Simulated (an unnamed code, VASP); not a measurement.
## TiO2 in VASP and in the unnamed code

```xyz
6
Lattice="-1.8983 1.8983 5.5553 1.8983 -1.8983 5.5553 1.8983 1.8983 -5.5553" Properties=species:S:1:pos:R:3 pbc="T T T"
Ti    0.0000    0.0000    0.0000
Ti    0.0000    1.8983    2.7777
O     0.0000    0.0000    2.2900
O     0.0000    1.8983    5.0677
O     0.0000    1.8983    0.4876
O     0.0000    0.0000    8.8206
```

Change from the starting cell: strain +0.1500 x Voigt [0, 0, 1, 0, 0, 0], atoms carried along.

Alike in both runs: task single point; functional r2SCAN; k mesh 8 × 8 × 8; occupations gaussian, width 0.05 eV; no spin polarisation; Hubbard terms Ti d U = 4.0 eV.

|  | VASP | unnamed code |
| --- | --- | --- |
| version | VASP 6.6.1 | unnamed code |
| potentials or method | VASP PAW PBE potentials, release 64 (Ti_sv, O) | scalar-relativistic, plane waves, PAW |
| plane-wave cutoff (eV) | 520 | 500 |
| valence electrons in the cell | 48 | 48 |

The unnamed code gave:

- gap on the k mesh at the Fermi level (eV): 2.70
- least direct gap on the mesh (eV): 2.97
- pressure (GPa): -19.7
- traceless stress, the component that is largest in VASP (GPa): -7.50
- rms of the force components (eV/Å): 0.444

What did VASP give for the same quantities?

gap on the k mesh at the Fermi level (eV): 2.84; least direct gap on the mesh (eV): 3.05; pressure (GPa): -16.5; traceless stress, the component that is largest in VASP (GPa): -9.87; rms of the force components (eV/Å): 0.449.

VASP's potentials were made for PBE, not for r2SCAN. The programs project onto different local orbitals, so the same U acts differently, and such runs can settle in different states. Atom by atom the forces differ by 0.005 eV/Å (rms over components).

How long it took:

- unnamed code: 19 s of wall time on 1 thread of an Intel Xeon Platinum 8488C (Sapphire Rapids), started by `dft run input.yaml --threads 1 --pin off --max-ram 2560MiB --backend cpu --events-out ev --progress --plain --runs-dir out`.

Each time is that of a single run on a host shared with other jobs, which can slow it. A time includes anything else that the run computed. The unnamed code was a development build. These times show the scale of the cost.
